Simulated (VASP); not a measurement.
A run of VASP 6.6.1 is set up as follows.

Contents of INCAR:

```
PREC = Accurate
ENCUT = 400
EDIFF = 1E-6
ISMEAR = 0
SIGMA = 0.1
LREAL = False
LASPH = True
NELM = 120
ALGO = Normal
ISIF = 2
LWAVE = False
LCHARG = False
LDIPOL = True
IDIPOL = 3
DIPOL = 0.5 0.5 0.401
GGA = PE
IVDW = 12
NBANDS = 31
GGA_COMPAT = False
NELMDL = -8
```

File KPOINTS:

```
Automatic mesh
0
Gamma
  9 9 1
```

POSCAR

```
HfTeSe
1.0
    3.8233942313      0.0000000000      0.0000000000
   -1.9116971156      3.3111565330      0.0000000000
    0.0000000000      0.0000000000     24.2266992656
Hf Se Te
2 2 2
Direct
    0.0000000000      0.0000000000      0.2629295963
    0.0000000000      0.5000000000      0.5491159049
    0.3333333333      0.6666666667      0.3245737088
    0.3333333333      1.1666666667      0.6107600174
    0.6666666667      0.3333333333      0.1857454848
    0.6666666667      0.8333333333      0.4719317934
```

Potentials or basis: VASP PAW PBE potentials, release 64 (Hf_pv, Se, Te).

Command:

```sh
$ cat potpaw_PBE.64/Hf_pv/POTCAR potpaw_PBE.64/Se/POTCAR potpaw_PBE.64/Te/POTCAR > POTCAR
$ mpirun -np 1 vasp_std > vasp.out
```

Q: What does it give for the dispersion energy per atom?

A: -0.326 eV.

Q: Predict the largest force.

A: 0.050 eV/Å.

Q: What does it give for the band gap on the k mesh?

A: Zero (band 22 reaches 0.60 eV, above the bottom of band 23 at 0.29 eV).

Forces in eV/Å, atoms in the order of the input:
```
Hf   0.002  0.001  0.050
Hf  -0.004 -0.002 -0.017
Se  -0.029 -0.017 -0.026
Se   0.012  0.007 -0.034
Te  -0.007 -0.004  0.021
Te   0.026  0.015  0.005
```

Caveat: spin-orbit coupling is left out, which moves the levels of the heavy elements.

The PBE+D3(BJ) single point behind this (6 atoms in its input) took 4 min of wall time on one MPI rank of Intel Xeon 6975P-C (Granite Rapids). The host was shared with other jobs.
